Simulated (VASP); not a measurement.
# CdTeH in VASP: notebook

CdTeH is run at these levels: PBE; tasks: single point.

All numbers are computed with VASP 6.6.1; they aren't measurements. Logs are shortened: lines on timing, memory, paths and dates and some standing lists are left out, and cuts for length are marked.

### Step 1. The cell of the first run

The cell holds a slab with vacuum, 6 atoms: a = 4.679 Å, b = 4.679 Å, c = 22.581 Å, α = 90.00°, β = 90.00°, γ = 120.00°.

### Step 2. Single point, PBE

INCAR reads:

```
  PREC = Accurate
  ENCUT = 400
  EDIFF = 1E-6
  ISMEAR = 0
  SIGMA = 0.05
  LREAL = False
  LASPH = True
  NELM = 120
  ALGO = Normal
  ISIF = 2
  LWAVE = False
  LCHARG = False
  LDIPOL = True
  IDIPOL = 3
  DIPOL = 0.5 0.5 0.323
  GGA = PE
  NBANDS = 28
  GGA_COMPAT = False
  NELMDL = -8
```

KPOINTS reads:

```
Automatic mesh
0
Gamma
  6 6 1
```

POSCAR reads:

```
CdTeH
1.0
    4.6794578624      0.0000000000      0.0000000000
   -2.3397289312      4.0525293848      0.0000000000
    0.0000000000      0.0000000000     22.5807281007
Te Cd H
2 2 2
Direct
    0.0000000000      0.0000000000      0.1771422065
    0.3333333333      0.6666666667      0.3590151309
    0.3333333333      0.6666666667      0.2194433374
    0.6666666667      0.3333333333      0.3800022773
    0.5031885183      0.4968114817      0.3999307755
    0.8301448150      0.1698551850      0.3999307755
```

Potentials or basis: VASP PAW PBE potentials, release 64 (Te, Cd, H).

Run with:

```console
$ cat potpaw_PBE.64/Te/POTCAR potpaw_PBE.64/Cd/POTCAR potpaw_PBE.64/H/POTCAR > POTCAR
$ mpirun -np 1 vasp_std > vasp.out
```

OUTCAR:

```text
PREC = Accurate
   ENCUT = 400
   EDIFF = 1E-6
   ISMEAR = 0
   LREAL = False
   LASPH = True
   NELM = 120
   ISIF = 2
   GGA = PE
   NELMDL = -8

 ion  position               nearest neighbor table
   1  0.000  0.000  0.177-   3 2.87   3 2.87   3 2.87
   2  0.333  0.667  0.359-   5 1.66   4 2.74   4 2.74   4 2.74   3 3.15
   3  0.333  0.667  0.219-   1 2.87   1 2.87   1 2.87   2 3.15
   4  0.667  0.333  0.380-   6 1.40   5 1.40   2 2.74   2 2.74   2 2.74
   5  0.503  0.497  0.400-   4 1.40   2 1.66
   6  0.830  0.170  0.400-   4 1.40

  LATTYP: Found a hexagonal cell.
 ALAT       =     4.6794578624
 C/A-ratio  =     4.8255008945

  Lattice vectors:

 A1 = (   4.6794578624,   0.0000000000,   0.0000000000)
 A2 = (  -2.3397289312,   4.0525293848,   0.0000000000)
 A3 = (   0.0000000000,   0.0000000000,  22.5807281007)

Analysis of symmetry for initial positions (statically):
=====================================================================
 Subroutine PRICEL returns:
 Original cell was already a primitive cell.

 Routine SETGRP: Setting up the symmetry group for a
 hexagonal supercell.

 Subroutine GETGRP returns: Found  2 space group operations
 (whereof  2 operations were pure point group operations)
 out of a pool of 24 trial point group operations.

The static configuration has the point symmetry C_1h.

Analysis of symmetry for dynamics (positions and initial velocities):
=====================================================================
 Subroutine PRICEL returns:
 Original cell was already a primitive cell.

 Routine SETGRP: Setting up the symmetry group for a
 hexagonal supercell.

 Subroutine GETGRP returns: Found  2 space group operations
 (whereof  2 operations were pure point group operations)
 out of a pool of 24 trial point group operations.

The dynamic configuration has the point symmetry C_1h.

 Subroutine INISYM returns: Found  2 space group operations
 (whereof  2 operations are pure point group operations),
 and found     1 'primitive' translations

----------------------------------------------------------------------------------------

                                     Primitive cell

  volume of cell :     428.2128

  direct lattice vectors                    reciprocal lattice vectors
     4.679457862  0.000000000  0.000000000     0.213699969  0.123379735  0.000000000
    -2.339728931  4.052529385  0.000000000     0.000000000  0.246759469  0.000000000
     0.000000000  0.000000000 22.580728101     0.000000000  0.000000000  0.044285552

  length of vectors
     4.679457862  4.679457862 22.580728101     0.246759469  0.246759469  0.044285552

  position of ions in fractional coordinates (direct lattice)
     0.000000000  0.000000000  0.177142207
     0.333333333  0.666666667  0.359015131
     0.333333333  0.666666667  0.219443337
     0.666666667  0.333333333  0.380002277
     0.503188518  0.496811482  0.399930776
     0.830144815  0.169855185  0.399930776

  ion indices of the primitive-cell ions
   primitive index   ion index
                 1           1
                 2           2
                 3           3
                 4           4
                 5           5
                 6           6

----------------------------------------------------------------------------------------

 KPOINTS: Automatic mesh

Automatic generation of k-mesh.
 Grid dimensions read from file:
 generate k-points for:    6    6    1

 Generating k-lattice:

  Cartesian coordinates                     Fractional coordinates (reciprocal lattice)
     0.035616661  0.020563289  0.000000000     0.166666667  0.000000000  0.000000000
     0.000000000  0.041126578  0.000000000     0.000000000  0.166666667  0.000000000
     0.000000000  0.000000000  0.044285552     0.000000000  0.000000000  1.000000000

  Length of vectors
     0.041126578  0.041126578  0.044285552

  Shift w.r.t. Gamma in fractional coordinates (k-lattice)
     0.000000000  0.000000000  0.000000000

 Subroutine IBZKPT returns following result:
 ===========================================

 Found     13 irreducible k-points:

 Following reciprocal coordinates:
            Coordinates               Weight
  0.000000  0.000000  0.000000      1.000000
  0.166667  0.000000  0.000000      4.000000
 -0.166667  0.166667  0.000000      2.000000
  0.333333  0.000000  0.000000      4.000000
 -0.333333  0.333333  0.000000      2.000000
  0.500000  0.000000  0.000000      2.000000
  0.500000  0.500000  0.000000      1.000000
  0.166667  0.166667  0.000000      2.000000
 -0.166667  0.333333  0.000000      4.000000
  0.333333  0.166667  0.000000      4.000000
 -0.166667  0.500000  0.000000      4.000000
  0.500000  0.333333  0.000000      4.000000
  0.333333  0.333333  0.000000      2.000000
   k-points           NKPTS =     13   k-points in BZ     NKDIM =     13   number of bands    NBANDS=     28
   number of dos      NEDOS =    301   number of ions     NIONS =      6
   total plane-waves  NPLWV = 153600
   dimension x,y,z NGX =    32 NGY =   32 NGZ =  150
   dimension x,y,z NGXF=    64 NGYF=   64 NGZF=  300
   ions per type =               2   2   2
   NGX,Y,Z   is equivalent  to a cutoff of  11.37, 11.37, 11.04 a.u.
   NGXF,Y,Z  is equivalent  to a cutoff of  22.74, 22.74, 22.09 a.u.
 SYSTEM =  unknown system
   PREC   = accura    normal or accurate (medium, high low for compatibility)
   ISTART =      0    job   : 0-new  1-cont  2-samecut
   ICHARG =      2    charge: 1-file 2-atom 10-const
   ISPIN  =      1    spin polarized calculation?
   LNONCOLLINEAR =      F non collinear calculations
   LSORBIT =      F    spin-orbit coupling
   LASPH  =      T    aspherical Exc in radial PAW
   ENCUT  =  400.0 eV  29.40 Ry    5.42 a.u.   7.63  7.63 36.82*2*pi/ulx,y,z
   NELM   =    120;   NELMIN=  2; NELMDL= -8     # of ELM steps
   EDIFF  = 0.1E-05   stopping-criterion for ELM
   LREAL  =      F    real-space projection
   EDIFFG = 0.1E-04   stopping-criterion for IOM
   NSW    =      0    number of steps for IOM
   IBRION =     -1    ionic relax: 0-MD 1-quasi-New 2-CG
   NFREE  =      0    steps in history (QN), initial steepest desc. (CG)
   ISIF   =      2    stress and relaxation
   ISYM   =      2    0-nonsym 1-usesym 2-fastsym
   POTIM  = 0.5000    time-step for ionic-motion
   TEBEG  =    0.0;   TEEND  =   0.0 temperature during run
   PSTRESS=    0.0 pullay stress
   NELECT =      38.0000    total number of electrons
   NUPDOWN=      -1.0000    fix difference up-down
   EMIN   =  10.00;   EMAX   =-10.00  energy-range for DOS
   EFERMI =   0.00;   METHOD = LEGACY
   ISMEAR =     0;   SIGMA  =   0.05  broadening in eV -4-tet -1-fermi 0-gaus
   EFERMI_NEDOS =   21; number of points for ismear=-14 and -15
   IALGO  =     38    algorithm
   IMIX   =      4    mixing-type and parameters
     AMIX     =   0.40;   BMIX     =  1.00
     AMIX_MAG =   1.60;   BMIX_MAG =  1.00
  volume/ion in A,a.u.               =      71.37       481.62
  Fermi-wavevector in a.u.,A,eV,Ry     =   0.730213  1.379902  7.254774  0.533211
  Thomas-Fermi vector in A             =   1.822127
   LORBIT       =      0    0 simple, 1 ext, 2 COOP (PROOUT), +10 PAW based schemes
   GGA     = PE    functional components
   LHFCALC =     F    Hartree Fock is set to
   AEXX    =    0.0000 exact exchange contribution
   IVDW    =     0    specifies the selected vdW correction
   LEPSILON=     F    determine dielectric tensor
   LRPA    =     F    only Hartree local field effects (RPA)
 non-spin polarized calculation
 Gauss-broadening in eV      SIGMA  =   0.05
  energy-cutoff  :      400.00
  volume of cell :      428.21
 maximum number of plane-waves:      7831
 NGX is ok and might be reduce to    32
   NGX = 15   NGY = 15   NGZ = 73

 number of electron      38.0000018 magnetization

 dipolmoment           0.000000      0.000000     -0.210186 electrons x Angstroem

 Free energy of the ion-electron system (eV)
  ---------------------------------------------------
  ext. energy  EPLUGINS =         0.00000000
  ---------------------------------------------------
  free energy    TOTEN  =        -8.96506061 eV

  energy without entropy =       -8.96361165  energy(sigma->0) =       -8.96433613

 E-fermi :  -2.0265     XC(G=0):  -3.4263

 val. band max:       -2.0692818711   @ k =   0.1667   0.1667   0.0000
 cond. band min:      -2.0015682394   @ k =   0.0000   0.0000   0.0000
 fundamental gap:      0.0677136317
 Fermi energy:        -2.0264772208

 k-point     1 :       0.0000    0.0000    0.0000
  band No.  band energies     occupation
      1     -16.7798      2.00000
      2     -13.8150      2.00000
      3     -13.4245      2.00000
      4     -13.0507      2.00000
      5     -12.3278      2.00000
      6     -12.3011      2.00000
[... 20 lines left out ...]
     27       2.8457      0.00000
     28       2.9815      0.00000

 k-point     2 :       0.1667    0.0000    0.0000
  band No.  band energies     occupation
      1     -16.6955      2.00000
      2     -13.8381      2.00000
      3     -13.4312      2.00000
      4     -12.9613      2.00000
      5     -12.3415      2.00000
      6     -12.2487      2.00000
[... 20 lines left out ...]
     27       3.0034      0.00000
     28       3.1398      0.00000

 k-point     3 :      -0.1667    0.1667    0.0000
  band No.  band energies     occupation
      1     -16.6484      2.00000
      2     -13.8730      2.00000
      3     -13.4380      2.00000
      4     -13.0157      2.00000
      5     -12.3304      2.00000
      6     -12.2530      2.00000
[... 275 lines left out ...]
      3     -13.4774      2.00000
      4     -12.8373      2.00000
      5     -12.3499      2.00000
      6     -12.2914      2.00000
[... 20 lines left out ...]
     27       3.6869      0.00000
     28       3.8196      0.00000

 k-point    13 :       0.3333    0.3333    0.0000
  band No.  band energies     occupation
      1     -16.2806      2.00000
      2     -13.9797      2.00000
      3     -13.4691      2.00000
      4     -12.6196      2.00000
      5     -12.3792      2.00000
      6     -12.2933      2.00000
[... 20 lines left out ...]
     27       3.9476      0.00000
     28       4.0009      0.00000

------------------------ aborting loop because EDIFF is reached ----------------------------------------

 vacuum level on the upper side and lower side of the slab       (xc-potential included)        -1.148         0.817

  FORCE on cell =-STRESS in cart. coord.  units (eV):
  Direction    XX          YY          ZZ          XY          YZ          ZX
  --------------------------------------------------------------------------------------
  -------------------------------------------------------------------------------------
  Total       19.1718331     12.9315970      4.6623426     -5.4042030     -0.4313171      0.7470686
  in kB       71.7322688     48.3841470     17.4443628    -20.2200666     -1.6137922      2.7951904
  external PRESSURE =      45.8535929 kB  Pullay stress =       0.0000000 kB

 VOLUME and BASIS-vectors are now :
 -----------------------------------------------------------------------------
  energy-cutoff  :      400.00
  volume of cell :      428.21
      direct lattice vectors                 reciprocal lattice vectors
     4.679457862  0.000000000  0.000000000     0.213699969  0.123379735  0.000000000
    -2.339728931  4.052529385  0.000000000     0.000000000  0.246759469  0.000000000
     0.000000000  0.000000000 22.580728101     0.000000000  0.000000000  0.044285552

 POSITION                                       TOTAL-FORCE (eV/Angst)
 -----------------------------------------------------------------------------------
      0.00000      0.00000      4.00000         0.033546     -0.019368      0.466272
     -0.00000      2.70169      8.10682        -1.421391      0.820640     -3.523465
     -0.00000      2.70169      4.95519         0.038668     -0.022325     -0.556158
      2.33973      1.35084      8.58073         0.536726     -0.309879     -4.134367
      1.19225      2.01334      9.03073        -4.490407      2.592537      4.424978
      3.48721      0.68834      9.03073         5.302858     -3.061607      3.322739
 -----------------------------------------------------------------------------------
    total drift:                               -0.000149      0.000087      0.001017

  FREE ENERGIE OF THE ION-ELECTRON SYSTEM (eV)
  ---------------------------------------------------
  free  energy   TOTEN  =        -8.9650606082 eV

  energy  without entropy=       -8.9636116517  energy(sigma->0) =       -8.96433613

 vacuum level on the upper side and lower side of the slab         1.444         3.464
```

Wall time 4 min (1 thread of Intel Xeon 8481C, shared host); peak memory 0.45 GiB.

What came out:

```
Free energy            : -8.9651 eV
Largest force          : 6.967 eV/Å
Band gap on the k mesh : 0.07 eV (least direct gap 0.10 eV)
```

Forces on the atoms (eV/Å):
```
Te   0.034 -0.019  0.466
Te  -1.421  0.821 -3.523
Cd   0.039 -0.022 -0.556
Cd   0.537 -0.310 -4.134
H   -4.490  2.593  4.425
H    5.303 -3.062  3.323
```

Levels at points of the mesh, in eV from the valence-band top:
```
           k point  band 16  band 17  band 18  band 19  band 20  band 21  band 22  band 23
(0.00, 0.00, 0.00)    -2.38    -1.12    -0.16    -0.03     0.07     1.33     2.29     2.76
(0.50, 0.00, 0.00)    -2.81    -1.13    -0.95    -0.21     0.26     2.01     2.67     3.57
(0.50, 0.50, 0.00)    -3.35    -2.18    -0.92    -0.67     0.23     2.17     3.59     3.96
```

Caveat: spin-orbit coupling is left out, which moves the levels of the heavy elements.

### Step 3. Single point, PBE

INCAR reads:

```
SYSTEM = CdTeH
PREC     = Accurate       ! precision mode
ENCUT    = 400            ! plane-wave cutoff, eV
EDIFF    = 1E-6           ! SCF threshold, eV
ISMEAR   = 0              ! smearing method
SIGMA    = 0.05           ! smearing width, eV
LREAL    = .False.        ! projectors in reciprocal space
LASPH    = .True.         ! aspherical terms in the spheres
NELM     = 120            ! most SCF steps
ALGO     = Normal         ! electronic algorithm
ISIF     = 2              ! what is computed and relaxed
LWAVE    = .False.        ! write WAVECAR
LCHARG   = .False.        ! write CHGCAR
LDIPOL   = .True.       
IDIPOL   = 3            
DIPOL    = 0.5 0.5 0.341
GGA      = PE             ! functional
NBANDS   = 28             ! bands
GGA_COMPAT= .False.      
NELMDL   = -8
```

KPOINTS reads:

```
Automatic mesh
0
Gamma
  6 6 1
  0 0 0
```

Edit POSCAR of step 2 so:

```diff
@@ -12,3 +12,3 @@
     0.6666666667      0.3333333333      0.3800022773
-    0.5031885183      0.4968114817      0.3999307755
-    0.8301448150      0.1698551850      0.3999307755
+    0.5031885183      0.4968114817      0.4566162816
+    0.8301448150      0.1698551850      0.4566162816
```

Potentials or basis: VASP PAW PBE potentials, release 64 (Te, Cd, H).

Run with:

```console
$ cat potpaw_PBE.64/Te/POTCAR potpaw_PBE.64/Cd/POTCAR potpaw_PBE.64/H/POTCAR > POTCAR
$ mpirun -np 1 vasp_std > vasp.out
```

OUTCAR:

```text
SYSTEM = CdTeH
   PREC = Accurate
   ENCUT = 400
   EDIFF = 1E-6
   ISMEAR = 0
   LREAL = .False.
   LASPH = .True.
   NELM = 120
   ISIF = 2
   GGA = PE
   NELMDL = -8

 ion  position               nearest neighbor table
   1  0.000  0.000  0.177-   3 2.87   3 2.87   3 2.87
   2  0.333  0.667  0.359-   4 2.74   4 2.74   4 2.74   3 3.15
   3  0.333  0.667  0.219-   1 2.87   1 2.87   1 2.87   2 3.15
   4  0.667  0.333  0.380-   6 2.18   5 2.18   2 2.74   2 2.74   2 2.74
   5  0.503  0.497  0.457-   4 2.18
   6  0.830  0.170  0.457-   4 2.18

[... 603 lines left out ...]
  Total       -1.2377444      0.8709750     -3.8095412      1.8262045      0.6395264     -1.1076930
  in kB       -4.6310757      3.2587917    -14.2535684      6.8328256      2.3928165     -4.1444829
  external PRESSURE =      -5.2086175 kB  Pullay stress =       0.0000000 kB

 VOLUME and BASIS-vectors are now :
 -----------------------------------------------------------------------------
  energy-cutoff  :      400.00
  volume of cell :      428.21
      direct lattice vectors                 reciprocal lattice vectors
     4.679457862  0.000000000  0.000000000     0.213699969  0.123379735  0.000000000
    -2.339728931  4.052529385  0.000000000     0.000000000  0.246759469  0.000000000
     0.000000000  0.000000000 22.580728101     0.000000000  0.000000000  0.044285552

 POSITION                                       TOTAL-FORCE (eV/Angst)
 -----------------------------------------------------------------------------------
      0.00000      0.00000      4.00000         0.036001     -0.020785      0.326211
     -0.00000      2.70169      8.10682         0.186303     -0.107562     -0.775031
     -0.00000      2.70169      4.95519        -0.000560      0.000323     -0.127842
      2.33973      1.35084      8.58073         0.273457     -0.157880      2.196257
      1.19225      2.01334     10.31073         0.390325     -0.225354     -1.011133
      3.48721      0.68834     10.31073        -0.885526      0.511259     -0.608463
 -----------------------------------------------------------------------------------
    total drift:                               -0.000135      0.000078      0.001159

  FREE ENERGIE OF THE ION-ELECTRON SYSTEM (eV)
  ---------------------------------------------------
  free  energy   TOTEN  =       -11.7539906879 eV

  energy  without entropy=      -11.7495632933  energy(sigma->0) =      -11.75177699

 vacuum level on the upper side and lower side of the slab         2.718         2.589
```

It took 5.5 min on 1 thread of Intel Xeon 8481C, shared host; peak memory 0.45 GiB.

What came out:

```
Free energy            : -11.7540 eV
Largest force          : 2.219 eV/Å
Band gap on the k mesh : zero (bands 19 and 20 overlap by 0.17 eV)
```

Forces in eV/Å, atoms in the order of the input:
```
Te   0.036 -0.021  0.326
Te   0.186 -0.108 -0.775
Cd  -0.001  0.000 -0.128
Cd   0.273 -0.158  2.196
H    0.390 -0.225 -1.011
H   -0.886  0.511 -0.608
```

Caveat: spin-orbit coupling is left out, which moves the levels of the heavy elements.

[end of part 1 of 3]

The gap in the log of VASP goes by the Fermi energy; the results here count the filled bands.